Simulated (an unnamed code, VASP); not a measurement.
Two plane-wave programs on ZrTi3Ge8

```
CELL_PARAMETERS angstrom
2.60943 -4.45833 0.00000
2.60943 4.45833 0.00000
0.00000 0.00000 9.19680
ATOMIC_POSITIONS crystal
Zr 0.00000 0.00000 0.00000
Ti 0.50000 0.50000 0.50000
Ti 0.00000 0.50000 0.25000
Ti 0.50000 0.00000 0.75000
Ge 0.00000 0.00000 0.66700
Ge 0.50000 0.50000 0.16700
Ge 0.00000 0.00000 0.33300
Ge 0.50000 0.50000 0.83300
Ge 0.00000 0.50000 0.58300
Ge 0.50000 0.00000 0.08300
Ge 0.00000 0.50000 0.91700
Ge 0.50000 0.00000 0.41700
```

Alike in both runs: task single point; functional PBE; k mesh 4 × 4 × 2; occupations gaussian, width 0.1 eV; no spin polarisation.

|  | VASP | unnamed code |
| --- | --- | --- |
| version | VASP 6.6.1 | unnamed code |
| potentials or method | VASP PAW PBE potentials, release 64 (Zr_sv, Ti_sv, Ge_d) | scalar-relativistic, plane waves, PAW |
| plane-wave cutoff (eV) | 500 | 420 |
| valence electrons in the cell | 160 | 160 |

```tsv
	VASP	unnamed code	unnamed code less VASP
gap on the k mesh at the Fermi level (eV)	none	none	-
pressure (GPa)	-4.9	-4.9	-0.02
traceless stress, the component that is largest in VASP (GPa)	3.30	3.25	-0.042
rms of the force components (eV/Å)	0.092	0.091	-0.0007
```

Atom by atom the forces differ by 0.001 eV/Å (rms over components). A gap of «none» marks a metal or a gap that the smearing closes. The functional is the same, so the differences come from potentials, cutoffs and numerics.

Cost of the runs:

- unnamed code: 4.8 s of wall time on 4 threads of an Intel Xeon Platinum 8375C (Ice Lake), started by `dft run input.yaml --threads 4 --pin off --max-ram 8192MiB --backend cpu --events-out ev --progress --plain --runs-dir out`.

Each run was timed once on a shared host, so it is rough. A run may also have computed things that aren't shown. The unnamed code was a development build. These times show the scale of the cost.
